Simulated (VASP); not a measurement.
Write the native input for VASP 6.6.1 that does the following.

- Task: relaxation of cell and atoms
- Functional: PBEsol
- Potentials or basis: VASP PAW PBE potentials, release 64 (V_sv, N)
- Cutoff: 600 eV
- k mesh: 12 × 12 × 6
- Occupations: gaussian, width 0.1 eV
- Spin: no spin polarisation
- Dipole correction: no
- Further INCAR settings: ALGO = Normal; EDIFF = 1e-07; IBRION = 2; EDIFFG = -0.005; NSW = 100; ISIF = 3

The structure of V2N3 lies in POSCAR:

```
V2N3
1.0
    2.7803734333      0.0000000000      0.0000000000
   -1.3901867167      2.4078740252      0.0000000000
    0.0000000000      0.0000000000      6.1979245486
V N
2 3
Direct
    0.6666666667      0.3333333333      0.3020533518
    0.3333333333      0.6666666667      0.6979466482
    0.0000000000      0.0000000000      0.5000000000
    0.0000000000      0.0000000000      0.1074274133
    0.0000000000      0.0000000000      0.8925725867
```

One way to write it, as run:

INCAR

```
PREC = Accurate ; ENCUT = 600
EDIFF = 1E-7 ; ISMEAR = 0
SIGMA = 0.1 ; LREAL = F
LASPH = T ; NELM = 60
ALGO = Normal ; ISIF = 3
LWAVE = F ; LCHARG = F
GGA = PS ; IBRION = 2
NSW = 100 ; EDIFFG = -0.005
```

KPOINTS

```
Automatic mesh
0
Gamma
  12 12 6
```

Potentials or basis: VASP PAW PBE potentials, release 64 (V_sv, N).

Command:

```console
$ cat potpaw_PBE.64/V_sv/POTCAR potpaw_PBE.64/N/POTCAR > POTCAR
$ mpirun -np 1 vasp_std > vasp.out
```

Results of the run:

The relaxed volume is 8.30 Å³/atom, the relaxed cell is a = 2.781 Å, b = 2.781 Å, c = 6.201 Å, α = 90.00°, β = 90.00°, γ = 120.00° and the space group after relaxing (to 0.1 Å) is P-3m1 (No. 164). The energy gained by relaxing is 0.0 meV/atom and the ionic steps are 3. The pressure after relaxing is 0.0 GPa and the largest force after relaxing is 0.003 eV/Å. The band gap on the k mesh is zero (an odd number of electrons rules out a gap without spin polarisation).

Caveat: the PAW data sets were made with another functional, which shifts forces and pressure a little; the run has no spin polarisation.

Wall time 6.7 min on 1 thread of Intel Xeon 8259CL, with other jobs on the host, peak memory 0.26 GiB.
